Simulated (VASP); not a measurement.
Pd:

```
Pd
1.0
     2.76256    0.00000    0.00000
    -1.38128    2.39245    0.00000
     0.00000    0.00000    9.11839
Pd
4
Direct
  0.00000 0.00000 0.00000
  0.33333 0.66667 0.25000
  0.00000 0.00000 0.50000
  0.66667 0.33333 0.75000
```

This isn't the form of Pd at room conditions, which is fcc.

Base run:

| Property | Result |
| --- | --- |
| Program | VASP 6.6.1 |
| Functional | PBEsol |
| Potentials or basis | VASP PAW PBE potentials, release 64 (Pd) |
| Cutoff | 500 eV |
| k mesh | 10 × 10 × 3 |
| Occupations | methfessel-paxton, width 0.1 eV |
| Spin | no spin polarisation |

Its results: band gap on the k mesh zero (bands 20 and 21 overlap by 0.88 eV); pressure -6.5 GPa.

**Question.** The run is repeated on the same cell with these changes: functional from PBEsol to BLYP. What comes out?

**Answer.** Band gap on the k mesh zero (bands 20 and 21 overlap by 0.90 eV); pressure 14.3 GPa.

BLYP binds less tightly than PBEsol, so the same cell stands under more pressure.

Caveats: the PAW data sets were made with another functional, which shifts forces and pressure a little; the cell stands under tension (at least some runs); the cell stands under pressure (at least some runs).

Wall time of the runs with 4 atoms in the input: PBEsol single point, 36 s; BLYP single point, 46 s. They ran on one MPI rank of Intel Xeon 8481C. Launch command: `mpirun -np 1 vasp_std > vasp.out`. The times give a sense of scale, and aren't a controlled comparison. The hosts were shared with other jobs, which can slow a run.
